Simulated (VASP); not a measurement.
# Si16O (a cell with a defect) in VASP: notebook

The runs below take Si16O (a cell with a defect) through single point, with PBE.

Everything below comes from runs of VASP 6.6.1. Logs are shortened: lines on timing, memory, paths and dates and some standing lists are left out, and cuts for length are marked.

### Step 1. The cell of the first run

The cell holds a defect, 17 atoms: a = 7.679 Å, b = 7.679 Å, c = 7.679 Å, α = 60.00°, β = 60.00°, γ = 60.00°.

### Step 2. Single point, PBE, collinear spin, zero start

Input file INCAR:

```
  ALGO = Normal
  EDIFF = 1E-6
  ENCUT = 520
  GGA = PE
  ISIF = 2
  ISMEAR = -1
  ISPIN = 2
  LASPH = True
  LCHARG = True
  LELF = True
  LORBIT = 11
  LREAL = Auto
  LVHAR = True
  LWAVE = False
  MAGMOM = 0 0 0 0 0 0 0 0 0 0 0 0 0 0 0 0 0
  NBANDS = 53
  NELM = 150
  PREC = Accurate
  SIGMA = 0.02
```

Input file KPOINTS:

```
k-points
0
Gamma
  2 2 2
```

Input file POSCAR:

```
Si16O
1.0
    0.0000000000      5.4300000000      5.4300000000
    5.4300000000      0.0000000000      5.4300000000
    5.4300000000      5.4300000000      0.0000000000
Si O
16 1
Direct
    0.0236832413     -0.0292265193      0.0132044199
    0.2016666667      0.0891436464      0.1162523020
    0.0376058932     -0.0216206262      0.4796132597
    0.0649079190      0.1540976059      0.6272836096
   -0.0473848987      0.4636095764     -0.0211049724
    0.1118139963      0.6308379374      0.0038950276
   -0.0077624309      0.5222928177      0.3957366483
    0.1199723757      0.5819244936      0.5941896869
    0.5643001842      0.0340423573     -0.0572099448
    0.6145856354      0.0906629834      0.1740147330
    0.4642357274      0.0269060773      0.5358195212
    0.6618232044      0.1761510129      0.5637569061
    0.5576335175      0.4710773481      0.0458287293
    0.5808563536      0.6899355433      0.1721823204
    0.4572191529      0.5435543278      0.5458747698
    0.6429650092      0.6399815838      0.6573480663
    0.8272375691      0.2979373849      1.0374585635
```

Potentials or basis: VASP PAW PBE potentials, release 64 (Si, O).

On the command line:

```
$ cat potpaw_PBE.64/Si/POTCAR potpaw_PBE.64/O/POTCAR > POTCAR
$ mpirun -np 1 vasp_std > vasp.out
```

OUTCAR:

```text
EDIFF = 1E-6
   ENCUT = 520
   GGA = PE
   ISIF = 2
   ISMEAR = -1
   ISPIN = 2
   LASPH = True
   LORBIT = 11
   LREAL = Auto
   NELM = 150
   PREC = Accurate

 ion  position               nearest neighbor table
   1  0.024  0.971  0.013-  17 2.24   6 2.38   4 2.49   2 2.52  10 2.57
   2  0.202  0.089  0.116-   3 2.30   9 2.32   1 2.52   5 2.55  14 3.01
   3  0.038  0.978  0.480-   4 2.28   2 2.30  12 2.41   8 2.53
   4  0.065  0.154  0.627-   3 2.28   7 2.42   1 2.49  11 2.53
   5  0.953  0.464  0.979-  17 1.72   6 2.29   8 2.43   2 2.55  14 2.60  13 2.79
   6  0.112  0.631  0.004-   5 2.29   1 2.38   7 2.47  13 3.14
   7  0.992  0.522  0.396-   4 2.42  16 2.46   6 2.47   8 2.48
   8  0.120  0.582  0.594-  15 2.31   5 2.43   7 2.48   3 2.53
   9  0.564  0.034  0.943-  10 2.26  14 2.31   2 2.32  12 2.38
  10  0.615  0.091  0.174-   9 2.26  11 2.30  17 2.35  13 2.44   1 2.57
  11  0.464  0.027  0.536-  10 2.30  12 2.44  16 2.45   4 2.53
  12  0.662  0.176  0.564-   9 2.38   3 2.41  15 2.42  11 2.44
  13  0.558  0.471  0.046-  17 1.80  14 2.43  10 2.44  16 2.46   5 2.79   6 3.14
  14  0.581  0.690  0.172-   9 2.31  15 2.35  13 2.43   5 2.60   2 3.01
  15  0.457  0.544  0.546-   8 2.31  14 2.35  12 2.42  16 2.50
  16  0.643  0.640  0.657-  11 2.45  13 2.46   7 2.46  15 2.50
  17  0.827  0.298  0.037-   5 1.72  13 1.80   1 2.24  10 2.35

  LATTYP: Found a face centered cubic cell.
 ALAT       =    10.8600000000

  Lattice vectors:

 A1 = (   0.0000000000,   5.4300000000,   5.4300000000)
 A2 = (   5.4300000000,   0.0000000000,   5.4300000000)
 A3 = (   5.4300000000,   5.4300000000,   0.0000000000)

Analysis of symmetry for initial positions (statically):
=====================================================================
 Subroutine PRICEL returns:
 Original cell was already a primitive cell.

 Routine SETGRP: Setting up the symmetry group for a
 face centered cubic supercell.

 Subroutine GETGRP returns: Found  1 space group operations
 (whereof  1 operations were pure point group operations)
 out of a pool of 48 trial point group operations.

The static configuration has the point symmetry C_1 .

Analysis of symmetry for dynamics (positions and initial velocities):
=====================================================================
 Subroutine PRICEL returns:
 Original cell was already a primitive cell.

 Routine SETGRP: Setting up the symmetry group for a
 face centered cubic supercell.

 Subroutine GETGRP returns: Found  1 space group operations
 (whereof  1 operations were pure point group operations)
 out of a pool of 48 trial point group operations.

The dynamic configuration has the point symmetry C_1 .

Analysis of structural, dynamic, and magnetic symmetry:
=====================================================================
 Subroutine PRICEL returns:
 Original cell was already a primitive cell.

 Routine SETGRP: Setting up the symmetry group for a
 face centered cubic supercell.

 Subroutine GETGRP returns: Found  1 space group operations
 (whereof  1 operations were pure point group operations)
 out of a pool of 48 trial point group operations.

The overall configuration has the point symmetry C_1 .

 Subroutine INISYM returns: Found  1 space group operations
 (whereof  1 operations are pure point group operations),
 and found     1 'primitive' translations

----------------------------------------------------------------------------------------

                                     Primitive cell

  volume of cell :     320.2060

  direct lattice vectors                    reciprocal lattice vectors
     0.000000000  5.430000000  5.430000000    -0.092081031  0.092081031  0.092081031
     5.430000000  0.000000000  5.430000000     0.092081031 -0.092081031  0.092081031
     5.430000000  5.430000000  0.000000000     0.092081031  0.092081031 -0.092081031

  length of vectors
     7.679179644  7.679179644  7.679179644     0.159489025  0.159489025  0.159489025

  position of ions in fractional coordinates (direct lattice)
     0.023683241  0.970773481  0.013204420
     0.201666667  0.089143646  0.116252302
     0.037605893  0.978379374  0.479613260
     0.064907919  0.154097606  0.627283610
     0.952615101  0.463609576  0.978895028
     0.111813996  0.630837937  0.003895028
[... 9 lines left out ...]
     0.642965009  0.639981584  0.657348066
     0.827237569  0.297937385  0.037458564

  ion indices of the primitive-cell ions
   primitive index   ion index
                 1           1
                 2           2
                 3           3
                 4           4
                 5           5
                 6           6
[... 9 lines left out ...]
                16          16
                17          17

----------------------------------------------------------------------------------------

 KPOINTS: k-points

Automatic generation of k-mesh.
 Grid dimensions read from file:
 generate k-points for:    2    2    2

 Generating k-lattice:

  Cartesian coordinates                     Fractional coordinates (reciprocal lattice)
    -0.046040516  0.046040516  0.046040516     0.500000000  0.000000000  0.000000000
     0.046040516 -0.046040516  0.046040516     0.000000000  0.500000000  0.000000000
     0.046040516  0.046040516 -0.046040516     0.000000000  0.000000000  0.500000000

  Length of vectors
     0.079744512  0.079744512  0.079744512

  Shift w.r.t. Gamma in fractional coordinates (k-lattice)
     0.000000000  0.000000000  0.000000000

 Subroutine IBZKPT returns following result:
 ===========================================

 Found      8 irreducible k-points:

 Following reciprocal coordinates:
            Coordinates               Weight
  0.000000  0.000000  0.000000      1.000000
  0.500000  0.000000  0.000000      1.000000
  0.000000  0.500000  0.000000      1.000000
  0.000000  0.000000  0.500000      1.000000
  0.500000  0.500000  0.500000      1.000000
  0.500000  0.500000  0.000000      1.000000
  0.000000  0.500000  0.500000      1.000000
  0.500000  0.000000  0.500000      1.000000
   k-points           NKPTS =      8   k-points in BZ     NKDIM =      8   number of bands    NBANDS=     53
   number of dos      NEDOS =    301   number of ions     NIONS =     17
   total plane-waves  NPLWV = 216000
   dimension x,y,z NGX =    60 NGY =   60 NGZ =   60
   dimension x,y,z NGXF=   120 NGYF=  120 NGZF=  120
   ions per type =              16   1
   NGX,Y,Z   is equivalent  to a cutoff of  12.99, 12.99, 12.99 a.u.
   NGXF,Y,Z  is equivalent  to a cutoff of  25.98, 25.98, 25.98 a.u.
 SYSTEM =  unknown system
   PREC   = accura    normal or accurate (medium, high low for compatibility)
   ISTART =      0    job   : 0-new  1-cont  2-samecut
   ICHARG =      2    charge: 1-file 2-atom 10-const
   ISPIN  =      2    spin polarized calculation?
   LNONCOLLINEAR =      F non collinear calculations
   LSORBIT =      F    spin-orbit coupling
   LASPH  =      T    aspherical Exc in radial PAW
   ENCUT  =  520.0 eV  38.22 Ry    6.18 a.u.  14.28 14.28 14.28*2*pi/ulx,y,z
   NELM   =    150;   NELMIN=  2; NELMDL= -5     # of ELM steps
   EDIFF  = 0.1E-05   stopping-criterion for ELM
   LREAL  =      T    real-space projection
   EDIFFG = 0.1E-04   stopping-criterion for IOM
   NSW    =      0    number of steps for IOM
   IBRION =     -1    ionic relax: 0-MD 1-quasi-New 2-CG
   NFREE  =      0    steps in history (QN), initial steepest desc. (CG)
   ISIF   =      2    stress and relaxation
   ISYM   =      2    0-nonsym 1-usesym 2-fastsym
   POTIM  = 0.5000    time-step for ionic-motion
   TEBEG  =    0.0;   TEEND  =   0.0 temperature during run
   PSTRESS=    0.0 pullay stress
   NELECT =      70.0000    total number of electrons
   NUPDOWN=      -1.0000    fix difference up-down
   EMIN   =  10.00;   EMAX   =-10.00  energy-range for DOS
   EFERMI =   0.00;   METHOD = LEGACY
   ISMEAR =    -1;   SIGMA  =   0.02  broadening in eV -4-tet -1-fermi 0-gaus
   EFERMI_NEDOS =   21; number of points for ismear=-14 and -15
   IALGO  =     38    algorithm
   IMIX   =      4    mixing-type and parameters
     AMIX     =   0.40;   BMIX     =  1.00
     AMIX_MAG =   1.60;   BMIX_MAG =  1.00
  volume/ion in A,a.u.               =      18.84       127.11
  Fermi-wavevector in a.u.,A,eV,Ry     =   0.986199  1.863645 13.232857  0.972588
  Thomas-Fermi vector in A             =   2.117562
   LORBIT       =     11    0 simple, 1 ext, 2 COOP (PROOUT), +10 PAW based schemes
   GGA     = PE    functional components
   LHFCALC =     F    Hartree Fock is set to
   AEXX    =    0.0000 exact exchange contribution
   IVDW    =     0    specifies the selected vdW correction
   LEPSILON=     F    determine dielectric tensor
   LRPA    =     F    only Hartree local field effects (RPA)
 spin polarized calculation
  energy-cutoff  :      520.00
  volume of cell :      320.21
 maximum number of plane-waves:      8646
 NGX is ok and might be reduce to    60

 number of electron      70.0000002 magnetization      -0.0000000

 number of electron      70.0000002 magnetization       0.0000001

 Free energy of the ion-electron system (eV)
  ---------------------------------------------------
  ext. energy  EPLUGINS =         0.00000000
  ---------------------------------------------------
  free energy    TOTEN  =       -87.23304083 eV

  energy without entropy =      -87.23277825  energy(sigma->0) =      -87.23290954

 E-fermi :   6.2144     XC(G=0):  -9.6691

 val. band max:        6.1009942233   @ k =   0.0000   0.0000   0.0000
 cond. band min:       6.3254754438   @ k =   0.0000   0.0000   0.0000
 fundamental gap:      0.2244812205
 Fermi energy:         6.2144399796

 spin component 1

 k-point     1 :       0.0000    0.0000    0.0000
  band No.  band energies     occupation
      1     -14.6690      1.00000
      2      -5.6980      1.00000
      3      -4.2384      1.00000
      4      -3.9034      1.00000
      5      -3.6235      1.00000
      6      -3.2106      1.00000
[... 39 lines left out ...]
     46       8.1627      0.00000
     47       8.4724      0.00000
[... 308 lines left out ...]
      6      -3.8113      1.00000
[... 39 lines left out ...]
     46       9.8625      0.00000
     47      10.0494      0.00000
 Fermi energy:         6.2144399796

 spin component 2

 k-point     1 :       0.0000    0.0000    0.0000
  band No.  band energies     occupation
      1     -14.6690      1.00000
      2      -5.6980      1.00000
      3      -4.2384      1.00000
      4      -3.9034      1.00000
      5      -3.6235      1.00000
      6      -3.2106      1.00000
[... 39 lines left out ...]
     46       8.1627      0.00000
     47       8.4724      0.00000
[... 308 lines left out ...]
      6      -3.8113      1.00000
[... 39 lines left out ...]
     46       9.8625      0.00000
     47      10.0494      0.00000
 [bands above 47 left out]

------------------------ aborting loop because EDIFF is reached ----------------------------------------

  FORCE on cell =-STRESS in cart. coord.  units (eV):
  Direction    XX          YY          ZZ          XY          YZ          ZX
  --------------------------------------------------------------------------------------
  -------------------------------------------------------------------------------------
  Total       -2.8830170     -1.2454576      2.3844668      0.9593531      2.0660910      1.8242438
  in kB      -14.4254147     -6.2317505     11.9308774      4.8002028     10.3378577      9.1277552
  external PRESSURE =      -2.9087626 kB  Pullay stress =       0.0000000 kB

 VOLUME and BASIS-vectors are now :
 -----------------------------------------------------------------------------
  energy-cutoff  :      520.00
  volume of cell :      320.21
      direct lattice vectors                 reciprocal lattice vectors
     0.000000000  5.430000000  5.430000000    -0.092081031  0.092081031  0.092081031
     5.430000000  0.000000000  5.430000000     0.092081031 -0.092081031  0.092081031
     5.430000000  5.430000000  0.000000000     0.092081031  0.092081031 -0.092081031

 POSITION                                       TOTAL-FORCE (eV/Angst)
 -----------------------------------------------------------------------------------
      5.34300      0.20030      5.39990         0.408126     -1.164966      0.439244
      1.11530      1.72630      1.57910        -0.593796     -0.925987      0.006578
      7.91690      2.80850      5.51680        -0.377286     -0.056418     -1.181887
      4.24290      3.75860      1.18920        -0.125146      1.575638      0.926258
      7.83280     10.48810      7.69010        -0.767116      0.269055      0.498691
      3.44660      0.62830      4.03260         0.939289      1.464901      0.207747
[... 9 lines left out ...]
      7.04450      7.06070      6.96640         0.030051     -1.114069     -0.386784
      1.82120      4.69530      6.10970         0.959244     -0.204837     -0.009726
 -----------------------------------------------------------------------------------
    total drift:                               -0.000234      0.000715     -0.000105

  FREE ENERGIE OF THE ION-ELECTRON SYSTEM (eV)
  ---------------------------------------------------
  free  energy   TOTEN  =       -87.2330408285 eV

  energy  without entropy=      -87.2327782512  energy(sigma->0) =      -87.23290954

 total charge

# of ion       s       p       d       tot
------------------------------------------
    1        0.782   0.783   0.000   1.565
    2        0.774   0.880   0.000   1.653
    3        0.755   0.917   0.000   1.672
    4        0.766   0.873   0.000   1.639
    5        0.737   0.873   0.000   1.610
    6        0.837   0.785   0.000   1.623
[... 9 lines left out ...]
   16        0.771   0.837   0.000   1.608
   17        1.599   3.492   0.000   5.091
--------------------------------------------------
tot         13.926  17.275   0.000  31.201

 magnetization (x)

# of ion       s       p       d       tot
------------------------------------------
    1       -0.000  -0.000   0.000  -0.000
    2        0.000   0.000   0.000   0.000
    3        0.000   0.000   0.000   0.000
    4       -0.000   0.000   0.000  -0.000
    5       -0.000  -0.000   0.000  -0.000
    6       -0.000  -0.000   0.000  -0.000
[... 9 lines left out ...]
   16        0.000   0.000   0.000   0.000
   17       -0.000   0.000   0.000   0.000
--------------------------------------------------
tot         -0.000   0.000   0.000  -0.000
```

It took 17 min on 1 thread of Oxide Virtual Turin-like, shared host; peak memory 0.68 GiB.

Results:

```yaml
Free_energy: -87.2330 eV
Pressure: -0.3 GPa
Largest_force: 1.832 eV/Å
Band_gap_on_the_k_mesh: 0.22 eV
Net_moment: 0.00 μB per cell
Valence_electrons_inside_the_program's_atomic_spheres: Si 1.56, 1.65, 1.67, 1.64, 1.61, 1.62, 1.63, 1.70, 1.58 (each value once); O 5.09
```

Forces in eV/Å, atoms in the order of the input:
```
Si   0.408 -1.165  0.439
Si  -0.594 -0.926  0.007
Si  -0.377 -0.056 -1.182
Si  -0.125  1.576  0.926
Si  -0.767  0.269  0.499
Si   0.939  1.465  0.208
Si   0.957  0.956 -0.274
Si   1.072 -0.969  0.053
Si   0.107 -0.244 -0.587
Si  -0.347  0.071  0.499
Si  -0.043  0.344 -0.452
Si  -0.057  0.024 -0.618
Si  -0.519 -0.772  0.098
Si  -1.089 -0.230  0.007
Si  -0.554  0.977  0.774
Si   0.030 -1.114 -0.387
O    0.959 -0.205 -0.010
```

Stress tensor (GPa, compression positive):
```
-1.44  0.48  0.91
 0.48 -0.62  1.03
 0.91  1.03  1.19
```

Caveat: the k points lie up to 0.50 Å⁻¹ apart.

### Step 3. Single point, PBE, collinear spin, zero start

Input file INCAR:

```
  PREC = Accurate
  ENCUT = 520
  EDIFF = 1E-7
  ISMEAR = -1
  SIGMA = 0.02
  LREAL = Auto
  LASPH = True
  NELM = 150
  ALGO = Normal
  ISIF = 2
  LWAVE = False
  LCHARG = False
  ISPIN = 2
  MAGMOM = 0 0 0 0 0 0 0 0 0 0 0 0 0 0 0 0 0
  LORBIT = 11
  GGA = PE
  NBANDS = 53
```

Input file KPOINTS:

```
Automatic mesh
0
Gamma
  2 2 2
```

Input file POSCAR:

```
Si16O
1.0
    0.0000000000      5.4300000000      5.4300000000
    5.4300000000      0.0000000000      5.4300000000
    5.4300000000      5.4300000000      0.0000000000
Si O
16 1
Direct
    0.0231215470     -0.0503406998     -0.0048342541
    0.1834714549      0.0761970534      0.0731399632
    0.0295303867      0.0014272560      0.4336740331
    0.0969060773      0.1283977901      0.6126151013
    0.0216758748      0.4469797422     -0.0491344383
    0.1418692449      0.5768232044      0.0883149171
   -0.0553222836      0.5225782689      0.4539042357
    0.1099171271      0.6133425414      0.5682228361
    0.5509668508      0.0371546961     -0.0154604052
    0.6621731123      0.0899263352      0.1882320442
    0.5076335175      0.0274861878      0.5510220994
    0.6664825046      0.1705156538      0.5960589319
    0.4908011050      0.5279834254      0.0278176796
    0.6234806630      0.6580294659      0.1243278085
    0.4688489871      0.5457918969      0.5102670350
    0.5928084715      0.6769521179      0.6481307551
    0.7110220994      0.3226795580      1.1083701657
```

Potentials or basis: VASP PAW PBE potentials, release 64 (Si, O).

On the command line:

```
$ cat potpaw_PBE.64/Si/POTCAR potpaw_PBE.64/O/POTCAR > POTCAR
$ mpirun -np 1 vasp_std > vasp.out
```

It took 17 min on 1 thread of Oxide Virtual Turin-like, shared host; peak memory 0.67 GiB.

Results (log left out):

```yaml
Free_energy: -89.3788 eV
Pressure: 1.3 GPa
Largest_force: 2.866 eV/Å
Band_gap_on_the_k_mesh: 0.11 eV
Net_moment: 0.00 μB per cell
Valence_electrons_inside_the_program's_atomic_spheres: Si 1.68, 1.70, 1.59, 1.61, 1.67, 1.66, 1.65, 1.73, 1.64, 1.69 (each value once); O 5.07
```

Forces on the atoms (eV/Å):
```
Si  -0.880 -0.360  0.085
Si   0.211  0.092  1.284
Si   0.473  1.167 -0.810
Si   0.172  0.735  0.960
Si   1.553 -0.738  0.514
Si  -0.144 -0.089 -0.580
Si  -0.712  1.402 -0.343
Si   1.035  0.640  0.441
Si  -0.347 -0.371 -0.535
Si  -0.590  0.072  0.401
Si   0.278 -2.436 -1.485
Si   1.322  0.648  0.460
Si  -0.481 -0.374  0.782
Si   0.847  0.928  1.539
Si  -0.707 -0.144  0.582
Si  -1.203  0.220 -1.667
O   -0.827 -1.392 -1.629
```

Stress tensor (GPa, compression positive):
```
 1.08 -0.41  2.01
-0.41  0.39 -1.47
 2.01 -1.47  2.53
```

Levels at points of the mesh, in eV from the valence-band top:
Spin up:
```tsv
k point	band 31	band 32	band 33	band 34	band 35	band 36	band 37	band 38	band 39	band 40
(0.00, 0.00, 0.00)	-0.88	-0.75	-0.54	-0.23	0.00	0.11	0.43	0.63	0.90	1.07
(0.50, 0.00, 0.00)	-1.63	-1.26	-0.80	-0.65	-0.42	0.76	1.10	1.21	1.37	1.60
(0.00, 0.50, 0.00)	-1.53	-1.07	-0.86	-0.50	-0.46	0.68	0.82	1.09	1.18	1.45
(0.00, 0.00, 0.50)	-1.50	-1.22	-1.00	-0.56	-0.50	0.66	0.91	1.25	1.49	1.55
(0.50, 0.50, 0.50)	-1.38	-1.24	-0.81	-0.46	-0.16	0.62	0.89	1.25	1.53	1.70
(0.50, 0.50, 0.00)	-1.42	-1.22	-1.10	-0.93	-0.50	1.16	1.22	1.56	1.72	2.05
(0.00, 0.50, 0.50)	-1.47	-1.36	-1.15	-0.91	-0.83	0.85	1.11	1.59	1.81	1.95
(0.50, 0.00, 0.50)	-1.60	-1.48	-1.29	-0.88	-0.46	1.10	1.33	1.55	1.84	1.88
```
Spin down:
| k point | band 32 | band 33 | band 34 | band 35 | band 36 | band 37 | band 38 | band 39 |
| --- | --- | --- | --- | --- | --- | --- | --- | --- |
| (0.00, 0.00, 0.00) | -0.75 | -0.54 | -0.23 | 0.00 | 0.11 | 0.43 | 0.63 | 0.90 |
| (0.50, 0.00, 0.00) | -1.26 | -0.80 | -0.65 | -0.42 | 0.76 | 1.10 | 1.21 | 1.37 |
| (0.00, 0.50, 0.00) | -1.07 | -0.86 | -0.50 | -0.46 | 0.68 | 0.82 | 1.09 | 1.18 |
| (0.00, 0.00, 0.50) | -1.22 | -1.00 | -0.56 | -0.50 | 0.66 | 0.91 | 1.25 | 1.49 |
| (0.50, 0.50, 0.50) | -1.24 | -0.81 | -0.46 | -0.16 | 0.62 | 0.89 | 1.25 | 1.53 |
| (0.50, 0.50, 0.00) | -1.22 | -1.10 | -0.93 | -0.50 | 1.16 | 1.22 | 1.56 | 1.72 |
| (0.00, 0.50, 0.50) | -1.36 | -1.15 | -0.91 | -0.83 | 0.85 | 1.11 | 1.59 | 1.81 |
| (0.50, 0.00, 0.50) | -1.48 | -1.29 | -0.88 | -0.46 | 1.10 | 1.33 | 1.55 | 1.84 |

Caveat: the k points lie up to 0.50 Å⁻¹ apart.

(Part 1 of 2 ends here.)
